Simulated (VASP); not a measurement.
NaF: elastic constants with PBEsol

Crystal: NaF.

```xyz
2
Lattice="0.0000 2.2995 2.2995 2.2995 0.0000 2.2995 2.2995 2.2995 0.0000" Properties=species:S:1:pos:R:3 pbc="T T T"
Na    0.0000    0.0000    0.0000
F     2.2995    2.2995    2.2995
```

| Quantity | Value |
| --- | --- |
| Program | VASP 6.6.1 |
| Task | elastic constants |
| Functional | PBEsol |
| Potentials or basis | VASP PAW PBE potentials, release 64 (Na_pv, F) |
| Cutoff | 600 eV |
| k mesh | 8 × 8 × 8 |
| Occupations | gaussian, width 0.01 eV |
| Spin | no spin polarisation |
| Dipole correction | no |
| Ions in elastic constants | relaxed |
| Further INCAR settings | ALGO = Normal; EDIFF = 1e-08; NBANDS = 14; IBRION = 6; POTIM = 0.015; NSW = 1; ISIF = 3 |

```json
{
 "Elastic constants C11, C12, C44": "114, 22, 27 GPa",
 "Voigt bulk modulus": "53 GPa",
 "Highest phonon frequency at Γ, LO-TO splitting left out": "257 cm⁻¹"
}
```

Phonon frequencies in cm⁻¹ (negative: imaginary):
```csv
q point,frequencies
"(0.000, 0.000, 0.000)",0 0 0 257 257 257
```

Elastic tensor in Voigt notation (GPa, in the Cartesian axes of the cell as first typed):
```
114  22  22   0   0   0
 22 114  22   0   0   0
 22  22 114   0   0   0
  0   0   0  27   0   0
  0   0   0   0  27   0
  0   0   0   0   0  27
```

Clamped-ion elastic tensor (GPa):
```
114  22  22   0   0   0
 22 114  22   0   0   0
 22  22 114   0   0   0
  0   0   0  27   0   0
  0   0   0   0  27   0
  0   0   0   0   0  27
```

Wall time 7.4 min on 1 thread of AMD EPYC 7R13 Processor (Zen 3) (shared host), peak memory 0.2 GiB.

Note on the elastic constants: the cell is under a pressure of 0.90 GPa, the mean of the first three numbers on the first "in kB" line of OUTCAR. With IBRION = 6, VASP's tables follow a convention in which the nine constants of the upper-left block (C11, C12, …, C33) lack the cell's pressure, while stability, moduli and sound speeds follow from the slopes of stress against strain, which include it. So 0.90 GPa was added to those nine, and the others, such as C44, are unchanged. That makes C11 114 GPa in place of 113, and the Voigt bulk modulus 53 GPa in place of 52.

Caveat: the PAW data sets were made with another functional, which shifts forces and pressure a little.
